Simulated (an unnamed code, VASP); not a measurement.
**YPdF2 in VASP and in the unnamed code**

```xyz
4
Lattice="3.8562 0.0000 0.0000 -1.9281 3.3395 0.0000 0.0000 0.0000 5.7197" Properties=species:S:1:pos:R:3 pbc="T T T"
Y     0.0000    0.0000    2.8599
Pd    0.0000    0.0000    0.0000
F     0.0000    2.2264    3.3854
F     1.9281    1.1132    2.3344
```

Alike in both runs: task single point; functional PBE; k mesh 6 × 6 × 4; occupations gaussian, width 0.1 eV; collinear spin.

|  | VASP | unnamed code |
| --- | --- | --- |
| version | VASP 6.6.1 | unnamed code |
| potentials or method | VASP PAW PBE potentials, release 64 (Y_sv, Pd, F) | scalar-relativistic, plane waves, PAW |
| plane-wave cutoff (eV) | 520 | 420 |
| valence electrons in the cell | 35 | 43 |

```csv
,VASP,unnamed code,unnamed code less VASP
gap on the k mesh at the Fermi level (eV),none,none,-
pressure (GPa),0.0,0.0,+0.06
net moment per atom (μB),0.00,0.00,0.000
```

A gap of «none» marks a metal or a gap that the smearing closes. VASP's potentials hold 35 valence electrons a cell and the unnamed code's 43, so a difference there can come from the potentials and not from the codes. The unnamed code's warnings: seeded moment not kept.

Time and hardware:

- unnamed code: 7.5 s of wall time on 1 thread of an Arm Neoverse V2, started by `dft run input.yaml --threads 1 --pin off --max-ram 2048MiB --backend cpu --events-out ev --progress --plain --runs-dir out`.

Each time is that of a single run on a host shared with other jobs, which can slow it. A run may also have computed things that aren't shown. The unnamed code was a development build.
